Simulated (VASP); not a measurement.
# S (Fd-3m) in VASP: single point with LDA

Aim: the single point of S with LDA.

Program: VASP 6.6.1. These are calculated values, not measurements. Logs are shortened: lines on timing, memory, paths and dates and some standing lists are left out, and cuts for length are marked.

**1. The cell of the first run**

It takes space group Fd-3m (No. 227, cubic). The conventional cell has a = 5.641 Å, b = 5.641 Å, c = 5.641 Å, α = 90.00°, β = 90.00°, γ = 90.00°. Within 3.2 Å of S (site symmetry -43m) lie 4 S at 2.44 Å.

This isn't the form of S at room conditions, which is orthorhombic, of S8 rings.

**2. Single point, LDA**

File INCAR:

```
PREC = Accurate
ENCUT = 500
EDIFF = 1E-6
ISMEAR = -4
SIGMA = 0.1
LREAL = F
LASPH = T
NELM = 120
ALGO = Normal
ISIF = 2
LWAVE = F
LCHARG = F
NBANDS = 13
GGA_COMPAT = F
```

File KPOINTS:

```
Automatic mesh
0
Gamma
  13 13 13
```

File POSCAR:

```
S
1.0
    0.0000000000      2.8202620300      2.8202620300
    2.8202620300      0.0000000000      2.8202620300
    2.8202620300      2.8202620300      0.0000000000
S
2
Direct
   -0.1250000000     -0.1250000000     -0.1250000000
    0.1250000000      0.1250000000      0.1250000000
```

Potentials or basis: VASP PAW LDA potentials, release 64 (S).

On the command line:

```sh
cat potpaw_LDA.64/S/POTCAR > POTCAR
mpirun -np 1 vasp_std > vasp.out
```

OUTCAR:

```text
PREC = Accurate
   ENCUT = 500
   EDIFF = 1E-6
   ISMEAR = -4
   LREAL = F
   LASPH = T
   NELM = 120
   ISIF = 2

 ion  position               nearest neighbor table
   1  0.875  0.875  0.875-   2 2.44   2 2.44   2 2.44   2 2.44
   2  0.125  0.125  0.125-   1 2.44   1 2.44   1 2.44   1 2.44

  LATTYP: Found a face centered cubic cell.
 ALAT       =     5.6405240600

  Lattice vectors:

 A1 = (   0.0000000000,   2.8202620300,   2.8202620300)
 A2 = (   2.8202620300,   0.0000000000,   2.8202620300)
 A3 = (   2.8202620300,   2.8202620300,   0.0000000000)

Analysis of symmetry for initial positions (statically):
=====================================================================
 Subroutine PRICEL returns:
 Original cell was already a primitive cell.

 Routine SETGRP: Setting up the symmetry group for a
 face centered cubic supercell.

 Subroutine GETGRP returns: Found 48 space group operations
 (whereof 12 operations were pure point group operations)
 out of a pool of 48 trial point group operations.

The static configuration has the point symmetry D_3d.
 The point group associated with its full space group is O_h .

Analysis of symmetry for dynamics (positions and initial velocities):
=====================================================================
 Subroutine PRICEL returns:
 Original cell was already a primitive cell.

 Routine SETGRP: Setting up the symmetry group for a
 face centered cubic supercell.

 Subroutine GETGRP returns: Found 48 space group operations
 (whereof 12 operations were pure point group operations)
 out of a pool of 48 trial point group operations.

The dynamic configuration has the point symmetry D_3d.
 The point group associated with its full space group is O_h .

 Subroutine INISYM returns: Found 48 space group operations
 (whereof 12 operations are pure point group operations),
 and found     1 'primitive' translations

----------------------------------------------------------------------------------------

                                     Primitive cell

  volume of cell :      44.8640

  direct lattice vectors                    reciprocal lattice vectors
     0.000000000  2.820262030  2.820262030    -0.177288491  0.177288491  0.177288491
     2.820262030  0.000000000  2.820262030     0.177288491 -0.177288491  0.177288491
     2.820262030  2.820262030  0.000000000     0.177288491  0.177288491 -0.177288491

  length of vectors
     3.988452812  3.988452812  3.988452812     0.307072674  0.307072674  0.307072674

  position of ions in fractional coordinates (direct lattice)
     0.875000000  0.875000000  0.875000000
     0.125000000  0.125000000  0.125000000

  ion indices of the primitive-cell ions
   primitive index   ion index
                 1           1
                 2           2

----------------------------------------------------------------------------------------

 KPOINTS: Automatic mesh

Automatic generation of k-mesh.
 Grid dimensions read from file:
 generate k-points for:   13   13   13

 Generating k-lattice:

  Cartesian coordinates                     Fractional coordinates (reciprocal lattice)
    -0.013637576  0.013637576  0.013637576     0.076923077  0.000000000  0.000000000
     0.013637576 -0.013637576  0.013637576     0.000000000  0.076923077  0.000000000
     0.013637576  0.013637576 -0.013637576     0.000000000  0.000000000  0.076923077

  Length of vectors
     0.023620975  0.023620975  0.023620975

  Shift w.r.t. Gamma in fractional coordinates (k-lattice)
     0.000000000  0.000000000  0.000000000

 TETIRR: Found    322 inequivalent tetrahedra from    13182

 Subroutine IBZKPT returns following result:
 ===========================================

 Found     84 irreducible k-points:

 Following reciprocal coordinates:
            Coordinates               Weight
  0.000000  0.000000  0.000000      1.000000
  0.076923  0.000000  0.000000      8.000000
  0.153846  0.000000  0.000000      8.000000
  0.230769  0.000000  0.000000      8.000000
  0.307692  0.000000  0.000000      8.000000
  0.384615  0.000000  0.000000      8.000000
[... 16 lines left out ...]
  0.384615  0.153846  0.000000     24.000000
  0.461538  0.153846  0.000000     24.000000
 [... further k-points ...]
   k-points           NKPTS =     84   k-points in BZ     NKDIM =     84   number of bands    NBANDS=     13
   number of dos      NEDOS =    301   number of ions     NIONS =      2
   total plane-waves  NPLWV =  27000
   dimension x,y,z NGX =    30 NGY =   30 NGZ =   30
   dimension x,y,z NGXF=    60 NGYF=   60 NGZF=   60
   ions per type =               2
   NGX,Y,Z   is equivalent  to a cutoff of  12.50, 12.50, 12.50 a.u.
   NGXF,Y,Z  is equivalent  to a cutoff of  25.01, 25.01, 25.01 a.u.
 SYSTEM =  unknown system
   PREC   = accura    normal or accurate (medium, high low for compatibility)
   ISTART =      0    job   : 0-new  1-cont  2-samecut
   ICHARG =      2    charge: 1-file 2-atom 10-const
   ISPIN  =      1    spin polarized calculation?
   LNONCOLLINEAR =      F non collinear calculations
   LSORBIT =      F    spin-orbit coupling
   LASPH  =      T    aspherical Exc in radial PAW
   ENCUT  =  500.0 eV  36.75 Ry    6.06 a.u.   7.27  7.27  7.27*2*pi/ulx,y,z
   NELM   =    120;   NELMIN=  2; NELMDL= -5     # of ELM steps
   EDIFF  = 0.1E-05   stopping-criterion for ELM
   LREAL  =      F    real-space projection
   EDIFFG = 0.1E-04   stopping-criterion for IOM
   NSW    =      0    number of steps for IOM
   IBRION =     -1    ionic relax: 0-MD 1-quasi-New 2-CG
   NFREE  =      0    steps in history (QN), initial steepest desc. (CG)
   ISIF   =      2    stress and relaxation
   ISYM   =      2    0-nonsym 1-usesym 2-fastsym
   POTIM  = 0.5000    time-step for ionic-motion
   TEBEG  =    0.0;   TEEND  =   0.0 temperature during run
   PSTRESS=    0.0 pullay stress
   NELECT =      12.0000    total number of electrons
   NUPDOWN=      -1.0000    fix difference up-down
   EMIN   =  10.00;   EMAX   =-10.00  energy-range for DOS
   EFERMI =   0.00;   METHOD = LEGACY
   ISMEAR =    -4;   SIGMA  =   0.10  broadening in eV -4-tet -1-fermi 0-gaus
   EFERMI_NEDOS =   21; number of points for ismear=-14 and -15
   IALGO  =     38    algorithm
   IMIX   =      4    mixing-type and parameters
     AMIX     =   0.40;   BMIX     =  1.00
     AMIX_MAG =   1.60;   BMIX_MAG =  1.00
  volume/ion in A,a.u.               =      22.43       151.38
  Fermi-wavevector in a.u.,A,eV,Ry     =   1.054798  1.993278 15.137814  1.112598
  Thomas-Fermi vector in A             =   2.189971
   LORBIT       =      0    0 simple, 1 ext, 2 COOP (PROOUT), +10 PAW based schemes
   GGA     = CA    functional components
   LHFCALC =     F    Hartree Fock is set to
   AEXX    =    0.0000 exact exchange contribution
   IVDW    =     0    specifies the selected vdW correction
   LEPSILON=     F    determine dielectric tensor
   LRPA    =     F    only Hartree local field effects (RPA)
 non-spin polarized calculation
 Fermi weights with tetrahedron method witout Bloechl corrections
  energy-cutoff  :      500.00
  volume of cell :       44.86
 maximum number of plane-waves:      1154
 NGX is ok and might be reduce to    30

 number of electron      11.9999998 magnetization

 Free energy of the ion-electron system (eV)
  ---------------------------------------------------
  ext. energy  EPLUGINS =         0.00000000
  ---------------------------------------------------
  free energy    TOTEN  =        -7.51214196 eV

  energy without entropy =       -7.51214196  energy(sigma->0) =       -7.51214196

 E-fermi :   4.0954     XC(G=0):  -9.4177

 val. band max:        4.2236353129   @ k =  -0.3077   0.1538   0.0000
 cond. band min:       3.9761110283   @ k =  -0.2308   0.1538   0.0000
 fundamental gap:     -0.2475242846
 Fermi energy:         4.0954486847

 k-point     1 :       0.0000    0.0000    0.0000
  band No.  band energies     occupation
      1     -12.1621      2.00000
      2      -4.5635      2.00000
      3      -0.0104      2.00000
      4      -0.0104      2.00000
      5      -0.0104      2.00000
      6       3.0542      2.00000
      7       3.0542      2.00000
      8       3.0542      2.00000
      9       9.3524      0.00000
     10      11.7510      0.00000
     11      11.7510      0.00000
     12      14.5267      0.00000
     13      14.5267      0.00000

 k-point     2 :       0.0769    0.0000    0.0000
  band No.  band energies     occupation
      1     -12.1088      2.00000
      2      -4.7722      2.00000
      3      -0.0776      2.00000
      4      -0.0776      2.00000
      5       0.0324      2.00000
      6       3.1553      2.00000
      7       3.1553      2.00000
      8       3.1580      2.00000
      9       9.5681      0.00000
     10      11.5769      0.00000
     11      11.5769      0.00000
     12      14.3495      0.00000
     13      14.9055      0.00000

 k-point     3 :       0.1538    0.0000    0.0000
  band No.  band energies     occupation
      1     -11.9522      2.00000
      2      -5.3092      2.00000
      3      -0.2443      2.00000
      4      -0.2443      2.00000
      5       0.0679      2.00000
      6       3.4113      2.00000
      7       3.4113      2.00000
      8       3.5195      1.99248
      9      10.1130      0.00000
     10      11.2891      0.00000
     11      11.2891      0.00000
     12      14.0318      0.00000
     13      15.7795      0.00000

 k-point     4 :       0.2308    0.0000    0.0000
  band No.  band energies     occupation
      1     -11.7031      2.00000
      2      -6.0091      2.00000
      3      -0.4442      2.00000
      4      -0.4442      2.00000
      5      -0.0001      2.00000
      6       3.7227      2.00000
      7       3.7227      1.99194
      8       4.1634      0.41408
      9      10.6999      0.00000
     10      11.1651      0.00000
     11      11.1651      0.00000
     12      13.8962      0.00000
     13      16.6357      0.00000

 k-point     5 :       0.3077    0.0000    0.0000
  band No.  band energies     occupation
      1     -11.3863      2.00000
      2      -6.7341      2.00000
      3      -0.6259      2.00000
      4      -0.6259      2.00000
      5      -0.1356      2.00000
      6       3.9986      1.97549
      7       3.9987      1.13963
      8       4.9871      0.00000
      9      11.0268      0.00000
     10      11.3274      0.00000
     11      11.3274      0.00000
     12      13.7848      0.00000
     13      16.3849      0.00000
[... 257 lines left out ...]
 k-point    22 :       0.3077    0.1538    0.0000
  band No.  band energies     occupation
      1     -11.4144      2.00000
      2      -6.6170      2.00000
      3      -1.1585      2.00000
      4      -0.9661      2.00000
      5       1.1381      2.00000
      6       2.9333      2.00000
      7       4.6033      0.00724
      8       4.8647      0.00000
      9       9.9112      0.00000
     10      11.3634      0.00000
     11      12.3915      0.00000
     12      14.9950      0.00000
     13      15.8482      0.00000

 k-point    23 :       0.3846    0.1538    0.0000
  band No.  band energies     occupation
      1     -11.0829      2.00000
      2      -7.2467      2.00000
      3      -1.4745      2.00000
      4      -1.0738      2.00000
      5       1.0955      2.00000
      6       3.3986      2.00000
      7       4.7965      0.00000
      8       5.3756      0.00000
      9      10.2160      0.00000
     10      11.3745      0.00000
     11      12.6965      0.00000
     12      14.5660      0.00000
     13      15.0398      0.00000

 k-point    24 :       0.4615    0.1538    0.0000
  band No.  band energies     occupation
      1     -10.7626      2.00000
      2      -7.7715      2.00000
      3      -1.7234      2.00000
      4      -1.1057      2.00000
      5       1.0179      2.00000
      6       3.8383      1.97438
      7       4.8496      0.00000
      8       5.8473      0.00000
      9      10.5296      0.00000
     10      11.2757      0.00000
     11      12.9231      0.00000
     12      13.9511      0.00000
     13      14.2895      0.00000

 [... further k-points ...]
[... 5 lines left out ...]
  --------------------------------------------------------------------------------------
  -------------------------------------------------------------------------------------
  Total        0.0024692      0.0024692      0.0024692      0.0000000      0.0000000      0.0000000
  in kB        0.0881808      0.0881808      0.0881808      0.0000000      0.0000000      0.0000000
  external PRESSURE =       0.0881808 kB  Pullay stress =       0.0000000 kB

 VOLUME and BASIS-vectors are now :
 -----------------------------------------------------------------------------
  energy-cutoff  :      500.00
  volume of cell :       44.86
      direct lattice vectors                 reciprocal lattice vectors
     0.000000000  2.820262030  2.820262030    -0.177288491  0.177288491  0.177288491
     2.820262030  0.000000000  2.820262030     0.177288491 -0.177288491  0.177288491
     2.820262030  2.820262030  0.000000000     0.177288491  0.177288491 -0.177288491

 POSITION                                       TOTAL-FORCE (eV/Angst)
 -----------------------------------------------------------------------------------
      4.93546      4.93546      4.93546         0.000000      0.000000      0.000000
      0.70507      0.70507      0.70507        -0.000000     -0.000000     -0.000000
 -----------------------------------------------------------------------------------
    total drift:                               -0.000000      0.000000      0.000000

  FREE ENERGIE OF THE ION-ELECTRON SYSTEM (eV)
  ---------------------------------------------------
  free  energy   TOTEN  =        -7.5121419632 eV

  energy  without entropy=       -7.5121419632  energy(sigma->0) =       -7.51214196
```

Wall time 30 s (1 thread of Intel Xeon 8481C, shared host); peak memory 0.16 GiB.

Results:

```yaml
Free_energy: -7.5121 eV
Pressure: 0.0 GPa
Band_gap_on_the_k_mesh: zero (bands 6 and 7 overlap by 1.38 eV)
```

Levels at points of the mesh, in eV from the Fermi level:
| k point | band 4 | band 5 | band 6 | band 7 | band 8 | band 9 |
| --- | --- | --- | --- | --- | --- | --- |
| (0.00, 0.00, 0.00) | -4.11 | -4.11 | -1.04 | -1.04 | -1.04 | 5.26 |

Caveat: tetrahedron occupations give inexact forces and stress in metals.
